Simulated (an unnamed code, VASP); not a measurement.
**NaAl2O3 in VASP and in the unnamed code**

```
Na Al O
1.0
     2.88270   -4.45335    0.10333
     2.88270    4.45335    0.10333
    -0.73313    0.00000    3.23108
Na Al O
1 2 3
Direct
  0.00000 0.00000 0.00000
  0.35800 0.64200 0.00000
  0.64200 0.35800 0.00000
  0.50000 0.00000 0.00000
  0.00000 0.50000 0.00000
  0.50000 0.50000 0.50000
```

Change from the starting cell: species swapped into the YB2Ir3 type (C2/m, No. 12).

Alike in both runs: functional PBE; k mesh 8 × 8 × 10; occupations gaussian, width 0.1 eV; no spin polarisation.

The unnamed code relaxed the structure, and its values are those at the end. VASP's run is a single point on that final structure, the one shown.

```csv
,VASP,unnamed code
version,VASP 6.6.1,unnamed code
potentials or method,"VASP PAW PBE potentials, release 64 (Na_pv, Al, O)","scalar-relativistic, plane waves, PAW"
plane-wave cutoff (eV),600,420
valence electrons in the cell,31,33
```

```tsv
	VASP	unnamed code	unnamed code less VASP
gap on the k mesh at the Fermi level (eV)	none	none	-
pressure (GPa)	-0.2	0.0	+0.17
rms of the force components (eV/Å)	0.007	0.000	-0.0067
```

A gap of «none» marks a metal or a gap that the smearing closes. VASP's potentials hold 31 valence electrons a cell and the unnamed code's 33, so a difference there can come from the potentials and not from the codes.

Cost of the runs:

|  | VASP | unnamed code |
| --- | --- | --- |
| wall time | not given | 9.1 min |
| run on | 1 core | 1 thread |
| processor | virtual AMD Turin | Arm Neoverse N1 |
| launch command | `mpirun -np 1 vasp_std > vasp.out` | `dft run input.yaml --threads 1 --pin off --max-ram 2560MiB --backend cpu --events-out ev --progress --plain --runs-dir out` |

Each time is that of a single run on a host shared with other jobs, which can slow it. The unnamed code's time covers its whole relaxation, of 15 steps. The unnamed code was a development build. These times show the scale of the cost.
